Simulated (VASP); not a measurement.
# Ir (P6_3/mmc) in VASP: single point with r2SCAN

Aim: the single point of Ir with r2SCAN.

All numbers are computed with VASP 6.6.1; they aren't measurements. Logs are shortened: lines on timing, memory, paths and dates and some standing lists are left out, and cuts for length are marked.

## Step 1: The cell of the first run

The structure is hexagonal, space group P6_3/mmc (No. 194). The conventional cell has a = 3.934 Å, b = 3.934 Å, c = 6.329 Å, α = 90.00°, β = 90.00°, γ = 120.00°. Within 3.2 Å of Ir (site symmetry 3m) lie 4 Ir at 2.39 to 2.40 Å.

## Step 2: Single point, r2SCAN

Input file POSCAR:

```
Ir
1.0
    3.9335188748      0.0000000000      0.0000000000
   -1.9667594375      3.4065272718      0.0000000000
    0.0000000000      0.0000000000      6.3286935119
Ir
4
Direct
    0.6666666667      0.3333333333      0.0608127489
    0.3333333333      0.6666666667      0.5608127489
    0.6666666667      0.3333333333      0.4391872511
    0.3333333333      0.6666666667      0.9391872511
```

Input file INCAR.step1:

```
SYSTEM = Ir
PREC     = Accurate       ! precision mode
ENCUT    = 520            ! plane-wave cutoff, eV
ISMEAR   = 0              ! smearing method
SIGMA    = 0.1            ! smearing width, eV
LREAL    = .FALSE.        ! projectors in reciprocal space
LASPH    = .TRUE.         ! aspherical terms in the spheres
NELM     = 100            ! most SCF steps
NBANDS   = 26             ! bands
GGA      = PE             ! functional
ALGO     = Normal         ! electronic algorithm
EDIFF    = 1E-4           ! SCF threshold, eV
LWAVE    = .TRUE.         ! write WAVECAR
LCHARG   = .FALSE.        ! write CHGCAR
```

Input file INCAR.step2:

```
SYSTEM = Ir
PREC     = Accurate       ! precision mode
ENCUT    = 520            ! plane-wave cutoff, eV
EDIFF    = 1E-6           ! SCF threshold, eV
ISMEAR   = 0              ! smearing method
SIGMA    = 0.1            ! smearing width, eV
LREAL    = .FALSE.        ! projectors in reciprocal space
LASPH    = .TRUE.         ! aspherical terms in the spheres
NELM     = 100            ! most SCF steps
ALGO     = Normal         ! electronic algorithm
ISIF     = 2              ! what is computed and relaxed
LWAVE    = .FALSE.        ! write WAVECAR
LCHARG   = .TRUE.         ! write CHGCAR
METAGGA  = R2SCAN         ! meta-GGA
LMIXTAU  = .TRUE.       
LELF     = .TRUE.         ! ELF
LVHAR    = .TRUE.       
NBANDS   = 26             ! bands
ISTART   = 1
```

Input file KPOINTS:

```
regular mesh
0
G
  12 12 8
  0 0 0
```

Potentials or basis: VASP PAW PBE potentials, release 64 (Ir).

Started as:

```console
$ cat potpaw_PBE.64/Ir/POTCAR > POTCAR
$ cp INCAR.step1 INCAR
$ mpirun -np 1 vasp_std > vasp.out
$ cp INCAR.step2 INCAR
$ mpirun -np 1 vasp_std > vasp.out
```

OUTCAR:

```text
SYSTEM = Ir
   PREC = Accurate
   ENCUT = 520
   EDIFF = 1E-6
   ISMEAR = 0
   LREAL = .FALSE.
   LASPH = .TRUE.
   NELM = 100
   ISIF = 2
   METAGGA = R2SCAN
   ISTART = 1

 ion  position               nearest neighbor table
   1  0.667  0.333  0.061-   3 2.39   4 2.40   4 2.40   4 2.40
   2  0.333  0.667  0.561-   4 2.39   3 2.40   3 2.40   3 2.40
   3  0.667  0.333  0.439-   1 2.39   2 2.40   2 2.40   2 2.40
   4  0.333  0.667  0.939-   2 2.39   1 2.40   1 2.40   1 2.40

  LATTYP: Found a hexagonal cell.
 ALAT       =     3.9335188748
 C/A-ratio  =     1.6089139809

  Lattice vectors:

 A1 = (   3.9335188748,   0.0000000000,   0.0000000000)
 A2 = (  -1.9667594375,   3.4065272718,   0.0000000000)
 A3 = (   0.0000000000,   0.0000000000,   6.3286935119)

Analysis of symmetry for initial positions (statically):
=====================================================================
 Subroutine PRICEL returns:
 Original cell was already a primitive cell.

 Routine SETGRP: Setting up the symmetry group for a
 hexagonal supercell.

 Subroutine GETGRP returns: Found 24 space group operations
 (whereof 12 operations were pure point group operations)
 out of a pool of 24 trial point group operations.

The static configuration has the point symmetry D_3d.
 The point group associated with its full space group is D_6h.

Analysis of symmetry for dynamics (positions and initial velocities):
=====================================================================
 Subroutine PRICEL returns:
 Original cell was already a primitive cell.

 Routine SETGRP: Setting up the symmetry group for a
 hexagonal supercell.

 Subroutine GETGRP returns: Found 24 space group operations
 (whereof 12 operations were pure point group operations)
 out of a pool of 24 trial point group operations.

The dynamic configuration has the point symmetry D_3d.
 The point group associated with its full space group is D_6h.

 Subroutine INISYM returns: Found 24 space group operations
 (whereof 12 operations are pure point group operations),
 and found     1 'primitive' translations

----------------------------------------------------------------------------------------

                                     Primitive cell

  volume of cell :      84.8022

  direct lattice vectors                    reciprocal lattice vectors
     3.933518875  0.000000000  0.000000000     0.254225296  0.146777043  0.000000000
    -1.966759437  3.406527272  0.000000000     0.000000000  0.293554086  0.000000000
     0.000000000  0.000000000  6.328693512     0.000000000  0.000000000  0.158010496

  length of vectors
     3.933518875  3.933518875  6.328693512     0.293554086  0.293554086  0.158010496

  position of ions in fractional coordinates (direct lattice)
     0.666666667  0.333333333  0.060812749
     0.333333333  0.666666667  0.560812749
     0.666666667  0.333333333  0.439187251
     0.333333333  0.666666667  0.939187251

  ion indices of the primitive-cell ions
   primitive index   ion index
                 1           1
                 2           2
                 3           3
                 4           4

----------------------------------------------------------------------------------------

 KPOINTS: regular mesh

Automatic generation of k-mesh.
 Grid dimensions read from file:
 generate k-points for:   12   12    8

 Generating k-lattice:

  Cartesian coordinates                     Fractional coordinates (reciprocal lattice)
     0.021185441  0.012231420  0.000000000     0.083333333  0.000000000  0.000000000
     0.000000000  0.024462841  0.000000000     0.000000000  0.083333333  0.000000000
     0.000000000  0.000000000  0.019751312     0.000000000  0.000000000  0.125000000

  Length of vectors
     0.024462841  0.024462841  0.019751312

  Shift w.r.t. Gamma in fractional coordinates (k-lattice)
     0.000000000  0.000000000  0.000000000

 Subroutine IBZKPT returns following result:
 ===========================================

 Found     95 irreducible k-points:

 Following reciprocal coordinates:
            Coordinates               Weight
  0.000000  0.000000  0.000000      1.000000
  0.083333 -0.000000  0.000000      6.000000
  0.166667  0.000000  0.000000      6.000000
  0.250000  0.000000  0.000000      6.000000
  0.333333 -0.000000  0.000000      6.000000
  0.416667  0.000000  0.000000      6.000000
[... 16 lines left out ...]
  0.250000  0.000000  0.125000     12.000000
  0.333333 -0.000000  0.125000     12.000000
 [... further k-points ...]
   k-points           NKPTS =     95   k-points in BZ     NKDIM =     95   number of bands    NBANDS=     26
   number of dos      NEDOS =    301   number of ions     NIONS =      4
   total plane-waves  NPLWV =  43200
   dimension x,y,z NGX =    30 NGY =   30 NGZ =   48
   dimension x,y,z NGXF=    60 NGYF=   60 NGZF=   96
   ions per type =               4
   NGX,Y,Z   is equivalent  to a cutoff of  12.68, 12.68, 12.61 a.u.
   NGXF,Y,Z  is equivalent  to a cutoff of  25.36, 25.36, 25.22 a.u.
 SYSTEM =  Ir
   PREC   = accura    normal or accurate (medium, high low for compatibility)
   ISTART =      1    job   : 0-new  1-cont  2-samecut
   ICHARG =      0    charge: 1-file 2-atom 10-const
   ISPIN  =      1    spin polarized calculation?
   LNONCOLLINEAR =      F non collinear calculations
   LSORBIT =      F    spin-orbit coupling
   LASPH  =      T    aspherical Exc in radial PAW
   ENCUT  =  520.0 eV  38.22 Ry    6.18 a.u.   7.31  7.31 11.77*2*pi/ulx,y,z
   NELM   =    100;   NELMIN=  2; NELMDL=  0     # of ELM steps
   EDIFF  = 0.1E-05   stopping-criterion for ELM
   LREAL  =      F    real-space projection
   EDIFFG = 0.1E-04   stopping-criterion for IOM
   NSW    =      0    number of steps for IOM
   IBRION =     -1    ionic relax: 0-MD 1-quasi-New 2-CG
   NFREE  =      0    steps in history (QN), initial steepest desc. (CG)
   ISIF   =      2    stress and relaxation
   ISYM   =      2    0-nonsym 1-usesym 2-fastsym
   POTIM  = 0.5000    time-step for ionic-motion
   TEBEG  =    0.0;   TEEND  =   0.0 temperature during run
   PSTRESS=    0.0 pullay stress
   NELECT =      36.0000    total number of electrons
   NUPDOWN=      -1.0000    fix difference up-down
   EMIN   =  10.00;   EMAX   =-10.00  energy-range for DOS
   EFERMI =   0.00;   METHOD = LEGACY
   ISMEAR =     0;   SIGMA  =   0.10  broadening in eV -4-tet -1-fermi 0-gaus
   EFERMI_NEDOS =   21; number of points for ismear=-14 and -15
   IALGO  =     38    algorithm
   IMIX   =      4    mixing-type and parameters
     AMIX     =   0.40;   BMIX     =  1.00
     AMIX_MAG =   1.60;   BMIX_MAG =  1.00
  volume/ion in A,a.u.               =      21.20       143.07
  Fermi-wavevector in a.u.,A,eV,Ry     =   1.230382  2.325085 20.597039  1.513840
  Thomas-Fermi vector in A             =   2.365233
   LORBIT       =      0    0 simple, 1 ext, 2 COOP (PROOUT), +10 PAW based schemes
   METAGGA = R2SCAN    functional components
   LHFCALC =     F    Hartree Fock is set to
   AEXX    =    0.0000 exact exchange contribution
   IVDW    =     0    specifies the selected vdW correction
   LEPSILON=     F    determine dielectric tensor
   LRPA    =     F    only Hartree local field effects (RPA)
 non-spin polarized calculation
 Gauss-broadening in eV      SIGMA  =   0.10
  energy-cutoff  :      520.00
  volume of cell :       84.80
 maximum number of plane-waves:      2318
 NGX is ok and might be reduce to    30
   NGX = 15   NGY = 15   NGZ = 23

 number of electron      35.9999999 magnetization

 Free energy of the ion-electron system (eV)
  ---------------------------------------------------
  ext. energy  EPLUGINS =         0.00000000
  ---------------------------------------------------
  free energy    TOTEN  =      -205.26242318 eV

  energy without entropy =     -205.23443557  energy(sigma->0) =     -205.24842938

 E-fermi :   5.2565     XC(G=0): -12.1055

 val. band max:        5.2503754900   @ k =   0.5000   0.0000   0.3750
 cond. band min:       5.2576479668   @ k =   0.3333  -0.0000   0.0000
 fundamental gap:      0.0072724768
 Fermi energy:         5.2564671248

 k-point     1 :       0.0000    0.0000    0.0000
  band No.  band energies     occupation
      1      -3.1501      2.00000
      2      -0.8532      2.00000
      3      -0.5229      2.00000
      4      -0.5228      2.00000
      5      -0.1774      2.00000
      6      -0.1774      2.00000
[... 18 lines left out ...]
     25      14.1883      0.00000
     26      14.9647      0.00000

 k-point     2 :       0.0833   -0.0000    0.0000
  band No.  band energies     occupation
      1      -3.0416      2.00000
      2      -0.7700      2.00000
      3      -0.6915      2.00000
      4      -0.5889      2.00000
      5      -0.2686      2.00000
      6      -0.0418      2.00000
[... 18 lines left out ...]
     25      13.7122      0.00000
     26      15.0639      0.00000

 k-point     3 :       0.1667    0.0000    0.0000
  band No.  band energies     occupation
      1      -2.7282      2.00000
      2      -0.9443      2.00000
      3      -0.6469      2.00000
      4      -0.5432      2.00000
      5      -0.4169      2.00000
      6       0.1583      2.00000
[... 18 lines left out ...]
     25      12.6483      0.00000
     26      15.1156      0.00000

 k-point     4 :       0.2500    0.0000    0.0000
  band No.  band energies     occupation
      1      -2.2524      2.00000
      2      -1.1263      2.00000
      3      -0.6199      2.00000
      4      -0.5557      2.00000
      5      -0.2510      2.00000
      6       0.1177      2.00000
[... 18 lines left out ...]
     25      11.4292      0.00000
     26      13.2278      0.00000
[... 496 lines left out ...]
      1      -2.6533      2.00000
      2      -0.9092      2.00000
      3      -0.6445      2.00000
      4      -0.6110      2.00000
      5      -0.3473      2.00000
      6       0.1833      2.00000
[... 18 lines left out ...]
     25      12.7782      0.00000
     26      14.6527      0.00000

 k-point    23 :       0.2500    0.0000    0.1250
  band No.  band energies     occupation
      1      -2.1775      2.00000
      2      -1.0851      2.00000
      3      -0.5856      2.00000
      4      -0.5172      2.00000
      5      -0.3101      2.00000
      6       0.1406      2.00000
[... 18 lines left out ...]
     25      11.5702      0.00000
     26      12.8037      0.00000

 k-point    24 :       0.3333   -0.0000    0.1250
  band No.  band energies     occupation
      1      -1.6287      2.00000
      2      -1.1520      2.00000
      3      -0.6176      2.00000
      4      -0.4711      2.00000
      5      -0.1182      2.00000
      6      -0.0097      2.00000
[... 18 lines left out ...]
     25      10.4471      0.00000
     26      10.9503      0.00000

 [... further k-points ...]
[... 5 lines left out ...]
  --------------------------------------------------------------------------------------
  -------------------------------------------------------------------------------------
  Total        0.1895483      0.1895483      0.2013321     -0.0000000      0.0000000     -0.0000000
  in kB        3.5811559      3.5811559      3.8037884     -0.0000000      0.0000000     -0.0000000
  external PRESSURE =       3.6553667 kB  Pullay stress =       0.0000000 kB

 VOLUME and BASIS-vectors are now :
 -----------------------------------------------------------------------------
  energy-cutoff  :      520.00
  volume of cell :       84.80
      direct lattice vectors                 reciprocal lattice vectors
     3.933518875  0.000000000  0.000000000     0.254225296  0.146777043  0.000000000
    -1.966759437  3.406527272  0.000000000     0.000000000  0.293554086  0.000000000
     0.000000000  0.000000000  6.328693512     0.000000000  0.000000000  0.158010496

 POSITION                                       TOTAL-FORCE (eV/Angst)
 -----------------------------------------------------------------------------------
      1.96676      1.13551      0.38487         0.000000      0.000000     -0.001884
     -0.00000      2.27102      3.54921         0.000000      0.000000     -0.001884
      1.96676      1.13551      2.77948        -0.000000      0.000000      0.001884
     -0.00000      2.27102      5.94383         0.000000     -0.000000      0.001884
 -----------------------------------------------------------------------------------
    total drift:                               -0.000000      0.000000     -0.000000

  FREE ENERGIE OF THE ION-ELECTRON SYSTEM (eV)
  ---------------------------------------------------
  free  energy   TOTEN  =      -205.2624231820 eV

  energy  without entropy=     -205.2344355742  energy(sigma->0) =     -205.24842938
```

It took 6.7 min on 1 thread of Intel Xeon 6975P-C (Granite Rapids), shared host; peak memory 0.31 GiB.

What came out:

```yaml
Free_energy: -205.2624 eV
Pressure: 0.4 GPa
Band_gap_on_the_k_mesh: zero (band 18 reaches 5.52 eV, above the bottom of band 19 at 5.02 eV)
```

Caveat: the PAW data sets were made with another functional, which shifts forces and pressure a little; spin-orbit coupling is left out, which moves the levels of the heavy elements.
